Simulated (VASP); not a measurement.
# BeS2 (Fm-3m) in VASP: single point with PBE

Aim: the single point of BeS2 with PBE.

Program: VASP 6.6.1. These are calculated values, not measurements. Logs are shortened: lines on timing, memory, paths and dates and some standing lists are left out, and cuts for length are marked.

### Step 1. The cell of the first run

It takes space group Fm-3m (No. 225, cubic). The conventional cell has a = 5.690 Å, b = 5.690 Å, c = 5.690 Å, α = 90.00°, β = 90.00°, γ = 90.00°. Be (site symmetry m-3m) has 8 S at 2.46 Å within 3.3 Å. Within 3.3 Å of S (site symmetry -43m) lie 4 Be at 2.46 Å and 6 S at 2.84 Å.

The cell was generated, and may not be a known phase.

### Step 2. Single point, PBE

INCAR

```
ALGO = Normal ; EDIFF = 1E-6
ENCUT = 600 ; GGA = PE
GGA_COMPAT = F ; ISIF = 2
ISMEAR = 0 ; LASPH = T
LCHARG = F ; LREAL = F
LWAVE = F ; NBANDS = 14
NELM = 120 ; PREC = Accurate
SIGMA = 0.2
```

KPOINTS

```
k-points
0
Gamma
  6 6 6
```

POSCAR

```
BeS2
1.0
    0.0000000000      2.8448324597      2.8448324597
    2.8448324597      0.0000000000      2.8448324597
    2.8448324597      2.8448324597      0.0000000000
Be S
1 2
Direct
    0.0000000000      0.0000000000      0.0000000000
    0.7500000000      0.7500000000      0.7500000000
    0.2500000000      0.2500000000      0.2500000000
```

Potentials or basis: VASP PAW PBE potentials, release 64 (Be, S).

Started as:

```sh
> cat potpaw_PBE.64/Be/POTCAR potpaw_PBE.64/S/POTCAR > POTCAR
> mpirun -np 1 vasp_std > vasp.out
```

OUTCAR:

```text
EDIFF = 1E-6
   ENCUT = 600
   GGA = PE
   ISIF = 2
   ISMEAR = 0
   LASPH = T
   LREAL = F
   NELM = 120
   PREC = Accurate

 ion  position               nearest neighbor table
   1  0.000  0.000  0.000-   2 2.46   2 2.46   2 2.46   3 2.46   3 2.46   3 2.46   3 2.46   2 2.46

   2  0.750  0.750  0.750-   1 2.46   1 2.46   1 2.46   1 2.46
   3  0.250  0.250  0.250-   1 2.46   1 2.46   1 2.46   1 2.46

  LATTYP: Found a face centered cubic cell.
 ALAT       =     5.6896649194

  Lattice vectors:

 A1 = (   0.0000000000,   2.8448324597,   2.8448324597)
 A2 = (   2.8448324597,   0.0000000000,   2.8448324597)
 A3 = (   2.8448324597,   2.8448324597,   0.0000000000)

Analysis of symmetry for initial positions (statically):
=====================================================================
 Subroutine PRICEL returns:
 Original cell was already a primitive cell.

 Routine SETGRP: Setting up the symmetry group for a
 face centered cubic supercell.

 Subroutine GETGRP returns: Found 48 space group operations
 (whereof 48 operations were pure point group operations)
 out of a pool of 48 trial point group operations.

The static configuration has the point symmetry O_h .

Analysis of symmetry for dynamics (positions and initial velocities):
=====================================================================
 Subroutine PRICEL returns:
 Original cell was already a primitive cell.

 Routine SETGRP: Setting up the symmetry group for a
 face centered cubic supercell.

 Subroutine GETGRP returns: Found 48 space group operations
 (whereof 48 operations were pure point group operations)
 out of a pool of 48 trial point group operations.

The dynamic configuration has the point symmetry O_h .

 Subroutine INISYM returns: Found 48 space group operations
 (whereof 48 operations are pure point group operations),
 and found     1 'primitive' translations

----------------------------------------------------------------------------------------

                                     Primitive cell

  volume of cell :      46.0469

  direct lattice vectors                    reciprocal lattice vectors
     0.000000000  2.844832460  2.844832460    -0.175757275  0.175757275  0.175757275
     2.844832460  0.000000000  2.844832460     0.175757275 -0.175757275  0.175757275
     2.844832460  2.844832460  0.000000000     0.175757275  0.175757275 -0.175757275

  length of vectors
     4.023200647  4.023200647  4.023200647     0.304420530  0.304420530  0.304420530

  position of ions in fractional coordinates (direct lattice)
     0.000000000  0.000000000  0.000000000
     0.750000000  0.750000000  0.750000000
     0.250000000  0.250000000  0.250000000

  ion indices of the primitive-cell ions
   primitive index   ion index
                 1           1
                 2           2
                 3           3

----------------------------------------------------------------------------------------

 KPOINTS: k-points

Automatic generation of k-mesh.
 Grid dimensions read from file:
 generate k-points for:    6    6    6

 Generating k-lattice:

  Cartesian coordinates                     Fractional coordinates (reciprocal lattice)
    -0.029292879  0.029292879  0.029292879     0.166666667  0.000000000  0.000000000
     0.029292879 -0.029292879  0.029292879     0.000000000  0.166666667  0.000000000
     0.029292879  0.029292879 -0.029292879     0.000000000  0.000000000  0.166666667

  Length of vectors
     0.050736755  0.050736755  0.050736755

  Shift w.r.t. Gamma in fractional coordinates (k-lattice)
     0.000000000  0.000000000  0.000000000

 Subroutine IBZKPT returns following result:
 ===========================================

 Found     16 irreducible k-points:

 Following reciprocal coordinates:
            Coordinates               Weight
  0.000000  0.000000  0.000000      1.000000
  0.166667  0.000000  0.000000      8.000000
  0.333333  0.000000  0.000000      8.000000
  0.500000  0.000000  0.000000      4.000000
  0.166667  0.166667  0.000000      6.000000
  0.333333  0.166667  0.000000     24.000000
[... 8 lines left out ...]
 -0.333333  0.333333  0.166667     24.000000
 -0.333333  0.500000  0.166667     12.000000
   k-points           NKPTS =     16   k-points in BZ     NKDIM =     16   number of bands    NBANDS=     14
   number of dos      NEDOS =    301   number of ions     NIONS =      3
   total plane-waves  NPLWV =  32768
   dimension x,y,z NGX =    32 NGY =   32 NGZ =   32
   dimension x,y,z NGXF=    64 NGYF=   64 NGZF=   64
   ions per type =               1   2
   NGX,Y,Z   is equivalent  to a cutoff of  13.22, 13.22, 13.22 a.u.
   NGXF,Y,Z  is equivalent  to a cutoff of  26.45, 26.45, 26.45 a.u.
 SYSTEM =  unknown system
   PREC   = accura    normal or accurate (medium, high low for compatibility)
   ISTART =      0    job   : 0-new  1-cont  2-samecut
   ICHARG =      2    charge: 1-file 2-atom 10-const
   ISPIN  =      1    spin polarized calculation?
   LNONCOLLINEAR =      F non collinear calculations
   LSORBIT =      F    spin-orbit coupling
   LASPH  =      T    aspherical Exc in radial PAW
   ENCUT  =  600.0 eV  44.10 Ry    6.64 a.u.   8.04  8.04  8.04*2*pi/ulx,y,z
   NELM   =    120;   NELMIN=  2; NELMDL= -5     # of ELM steps
   EDIFF  = 0.1E-05   stopping-criterion for ELM
   LREAL  =      F    real-space projection
   EDIFFG = 0.1E-04   stopping-criterion for IOM
   NSW    =      0    number of steps for IOM
   IBRION =     -1    ionic relax: 0-MD 1-quasi-New 2-CG
   NFREE  =      0    steps in history (QN), initial steepest desc. (CG)
   ISIF   =      2    stress and relaxation
   ISYM   =      2    0-nonsym 1-usesym 2-fastsym
   POTIM  = 0.5000    time-step for ionic-motion
   TEBEG  =    0.0;   TEEND  =   0.0 temperature during run
   PSTRESS=    0.0 pullay stress
   NELECT =      14.0000    total number of electrons
   NUPDOWN=      -1.0000    fix difference up-down
   EMIN   =  10.00;   EMAX   =-10.00  energy-range for DOS
   EFERMI =   0.00;   METHOD = LEGACY
   ISMEAR =     0;   SIGMA  =   0.20  broadening in eV -4-tet -1-fermi 0-gaus
   EFERMI_NEDOS =   21; number of points for ismear=-14 and -15
   IALGO  =     38    algorithm
   IMIX   =      4    mixing-type and parameters
     AMIX     =   0.40;   BMIX     =  1.00
     AMIX_MAG =   1.60;   BMIX_MAG =  1.00
  volume/ion in A,a.u.               =      15.35       103.58
  Fermi-wavevector in a.u.,A,eV,Ry     =   1.100823  2.080254 16.487692  1.211811
  Thomas-Fermi vector in A             =   2.237240
   LORBIT       =      0    0 simple, 1 ext, 2 COOP (PROOUT), +10 PAW based schemes
   GGA     = PE    functional components
   LHFCALC =     F    Hartree Fock is set to
   AEXX    =    0.0000 exact exchange contribution
   IVDW    =     0    specifies the selected vdW correction
   LEPSILON=     F    determine dielectric tensor
   LRPA    =     F    only Hartree local field effects (RPA)
 non-spin polarized calculation
 Gauss-broadening in eV      SIGMA  =   0.20
  energy-cutoff  :      600.00
  volume of cell :       46.05
 maximum number of plane-waves:      1572
   NGX = 17   NGY = 17   NGZ = 17

 number of electron      14.0000002 magnetization

 Free energy of the ion-electron system (eV)
  ---------------------------------------------------
  ext. energy  EPLUGINS =         0.00000000
  ---------------------------------------------------
  free energy    TOTEN  =       -11.07979344 eV

  energy without entropy =      -11.04338129  energy(sigma->0) =      -11.06158736

 E-fermi :   6.1822     XC(G=0): -10.1348

 val. band max:        6.1820764421   @ k =  -0.3333   0.1667   0.0000
 cond. band min:       6.2291634404   @ k =  -0.1667   0.1667   0.0000
 fundamental gap:      0.0470869983
 Fermi energy:         6.1821587914

 k-point     1 :       0.0000    0.0000    0.0000
  band No.  band energies     occupation
      1      -9.5634      2.00000
      2      -3.9741      2.00000
      3       2.3155      2.00000
      4       2.3155      2.00000
      5       2.3155      2.00000
      6       5.2510      2.00000
      7       5.2510      2.00000
      8       5.2510      2.00000
      9       8.8613      0.00000
     10       8.8613      0.00000
     11       8.8613      0.00000
     12       9.9428      0.00000
     13      12.5788      0.00000
     14      12.5788      0.00000

 k-point     2 :       0.1667    0.0000    0.0000
  band No.  band energies     occupation
      1      -9.2914      2.00000
      2      -4.4996      2.00000
      3       2.1107      2.00000
      4       2.2847      2.00000
      5       2.2847      2.00000
      6       4.8039      2.00000
      7       4.8039      2.00000
      8       4.8564      2.00000
      9       9.2884      0.00000
     10       9.2884      0.00000
     11       9.3538      0.00000
     12      10.9738      0.00000
     13      13.7698      0.00000
     14      13.7698      0.00000

 k-point     3 :       0.3333    0.0000    0.0000
  band No.  band energies     occupation
      1      -8.4980      2.00000
      2      -5.7921      2.00000
      3       2.0657      2.00000
      4       2.3359      2.00000
      5       2.3359      2.00000
      6       3.8925      2.00000
      7       3.8925      2.00000
      8       3.9249      2.00000
      9      10.6045      0.00000
     10      10.7392      0.00000
     11      10.7392      0.00000
     12      13.3682      0.00000
     13      15.5825      0.00000
     14      16.1369      0.00000
[... 188 lines left out ...]
 k-point    15 :      -0.3333    0.3333    0.1667
  band No.  band energies     occupation
      1      -6.9932      2.00000
      2      -6.9888      2.00000
      3      -0.6145      2.00000
      4       0.0054      2.00000
      5       3.0722      2.00000
      6       3.1093      2.00000
      7       6.6446      0.00108
      8       7.0026      0.00000
      9       9.8104      0.00000
     10      10.6774      0.00000
     11      13.2254      0.00000
     12      13.4630      0.00000
     13      15.1757      0.00000
     14      17.1866      0.00000

 k-point    16 :      -0.3333    0.5000    0.1667
  band No.  band energies     occupation
      1      -7.3020      2.00000
      2      -6.3840      2.00000
      3      -1.2629      2.00000
      4      -0.2422      2.00000
      5       1.7087      2.00000
      6       4.8274      2.00000
      7       7.3702      0.00000
      8       7.8941      0.00000
      9       8.3941      0.00000
     10      11.4885      0.00000
     11      12.9897      0.00000
     12      13.5221      0.00000
     13      16.4770      0.00000
     14      16.5960      0.00000

------------------------ aborting loop because EDIFF is reached ----------------------------------------

  FORCE on cell =-STRESS in cart. coord.  units (eV):
  Direction    XX          YY          ZZ          XY          YZ          ZX
  --------------------------------------------------------------------------------------
  -------------------------------------------------------------------------------------
  Total       -0.0560707     -0.0560707     -0.0560707     -0.0000000      0.0000000      0.0000000
  in kB       -1.9509509     -1.9509509     -1.9509509     -0.0000000      0.0000000      0.0000000
  external PRESSURE =      -1.9509509 kB  Pullay stress =       0.0000000 kB

 VOLUME and BASIS-vectors are now :
 -----------------------------------------------------------------------------
  energy-cutoff  :      600.00
  volume of cell :       46.05
      direct lattice vectors                 reciprocal lattice vectors
     0.000000000  2.844832460  2.844832460    -0.175757275  0.175757275  0.175757275
     2.844832460  0.000000000  2.844832460     0.175757275 -0.175757275  0.175757275
     2.844832460  2.844832460  0.000000000     0.175757275  0.175757275 -0.175757275

 POSITION                                       TOTAL-FORCE (eV/Angst)
 -----------------------------------------------------------------------------------
      0.00000      0.00000      0.00000        -0.000000      0.000000     -0.000000
      4.26725      4.26725      4.26725         0.000000      0.000000      0.000000
      1.42242      1.42242      1.42242        -0.000000     -0.000000     -0.000000
 -----------------------------------------------------------------------------------
    total drift:                               -0.000000     -0.000000      0.000000

  FREE ENERGIE OF THE ION-ELECTRON SYSTEM (eV)
  ---------------------------------------------------
  free  energy   TOTEN  =       -11.0797934442 eV

  energy  without entropy=      -11.0433812851  energy(sigma->0) =      -11.06158736
```

It took 8.4 s on 1 thread of Intel Xeon 8481C, shared host; peak memory 0.17 GiB.

What came out:

* Free energy: -11.0798 eV
* Pressure: -0.2 GPa
* Band gap on the k mesh: zero (bands 7 and 8 overlap by 4.01 eV)

Levels at points of the mesh, in eV from the Fermi level:
| k point | band 3 | band 4 | band 5 | band 6 | band 7 | band 8 | band 9 | band 10 | band 11 | band 12 |
| --- | --- | --- | --- | --- | --- | --- | --- | --- | --- | --- |
| (0.00, 0.00, 0.00) | -3.87 | -3.87 | -3.87 | -0.93 | -0.93 | -0.93 | 2.68 | 2.68 | 2.68 | 3.76 |
| (0.50, 0.00, 0.00) | -3.94 | -3.70 | -3.70 | -2.83 | -2.82 | -2.82 | 5.42 | 5.88 | 5.88 | 8.06 |
| (0.50, 0.50, 0.00) | -7.72 | -5.92 | -5.92 | 0.88 | 0.98 | 0.98 | 1.98 | 5.94 | 7.45 | 7.45 |

The gap in the log of VASP goes by the Fermi energy; the results here count the filled bands.